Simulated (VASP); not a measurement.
KNbO3, 20 atoms in the cell. It takes space group P4mm (No. 99, tetragonal). The conventional cell has a = 3.996 Å, b = 3.996 Å, c = 4.063 Å, α = 90.00°, β = 90.00°, γ = 90.00°. Within 3.7 Å of K (site symmetry 4mm) lie 12 O at 2.79 to 2.91 Å and 8 Nb at 3.44 to 3.52 Å. Nb (site symmetry 4mm) has 6 O at 1.85 to 2.21 Å within 2.5 Å. O (site symmetry 4mm) has 2 Nb at 1.85 to 2.21 Å within 2.5 Å. O (site symmetry 2mm) has 2 Nb at 2.00 Å and 4 K at 2.79 to 2.91 Å and 8 O at 2.83 to 2.86 Å within 3.0 Å. 

| Property | Result |
| --- | --- |
| Program | VASP 6.6.1 |
| Task | single point |
| Functional | PBE |
| Potentials or basis | VASP PAW PBE potentials, release 64 (K_sv, Nb_sv, O) |
| Cutoff | 600 eV |
| k mesh | 2 × 2 × 3 |
| Occupations | gaussian, width 0.02 eV |
| Spin | no spin polarisation |
| Dipole correction | no |
| Further INCAR settings | ALGO = Normal; EDIFF = 1e-06; NBANDS = 96 |

Potentials or basis: VASP PAW PBE potentials, release 64 (K_sv, Nb_sv, O).

Launch:

```sh
$ cat potpaw_PBE.64/K_sv/POTCAR potpaw_PBE.64/Nb_sv/POTCAR potpaw_PBE.64/O/POTCAR > POTCAR
$ mpirun -np 1 vasp_std > vasp.out
```

Hardware: 1 thread of Intel(R) Xeon(R) Platinum 8375C CPU @ 2.90GHz (Ice Lake) (shared host).

Question: Estimate the wall time of this run.

Answer: It took 4.4 min on 1 thread of Intel(R) Xeon(R) Platinum 8375C CPU @ 2.90GHz (Ice Lake), on a shared host, peak memory 0.44 GiB. Counts: scf iterations 16, k points 6.
